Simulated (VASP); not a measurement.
## VCrC2: single point with PBE

VCrC2:

```
CELL_PARAMETERS angstrom
1.46063 0.84330 4.73939
-1.46063 0.84330 4.73939
0.00000 -1.68659 4.73939
ATOMIC_POSITIONS crystal
V 0.00000 0.00000 0.00000
Cr 0.50000 0.50000 0.50000
C 0.75124 0.75124 0.75124
C 0.24876 0.24876 0.24876
```

* Program: VASP 6.6.1
* Task: single point
* Functional: PBE
* Potentials or basis: VASP PAW PBE potentials, release 64 (V_sv, Cr_pv, C)
* Cutoff: 600 eV
* k mesh: 3 × 3 × 3
* Occupations: gaussian, width 0.1 eV
* Spin: collinear spin, ferromagnetic start
* Starting moments: [0.0, 0.74, 0.0, 0.0] μB

| Quantity | Value |
| --- | --- |
| Pressure | 0.2 GPa |
| Largest force | 0.296 eV/Å |
| Net moment | 0.00 μB per cell |
| Valence electrons inside the program's atomic spheres | V 11.77; Cr 11.11; C 2.42 |

Forces in eV/Å, atoms in the order of the input:
```
V    0.000  0.000  0.000
Cr   0.000  0.000  0.000
C    0.000  0.000  0.296
C    0.000  0.000 -0.296
```

Stress tensor (GPa, compression positive):
```
 2.28  0.00  0.00
 0.00  2.28  0.00
 0.00  0.00 -4.06
```

Levels at points of the mesh, in eV from the Fermi level:
Spin up:
```
           k point  band 13  band 14  band 15  band 16  band 17  band 18  band 19  band 20  band 21  band 22
(0.00, 0.00, 0.00)    -1.53    -1.53    -1.46    -0.60    -0.60     0.61     0.61     0.77     0.77     0.85
```
Spin down:
| k point | band 15 | band 16 | band 17 | band 18 | band 19 | band 20 |
| --- | --- | --- | --- | --- | --- | --- |
| (0.00, 0.00, 0.00) | -1.46 | -0.60 | -0.60 | 0.61 | 0.61 | 0.77 |

Run time: 59 s on 1 thread of Intel Xeon 8481C, on a shared host, peak memory 0.29 GiB.

Caveat: the k points lie up to 0.84 Å⁻¹ apart, too coarse for converged energies, forces and pressures; an empty level that is flat over the whole mesh can mark a ghost state of the potentials, or a narrow d or f band; the moments typed at the start vanished in this run.
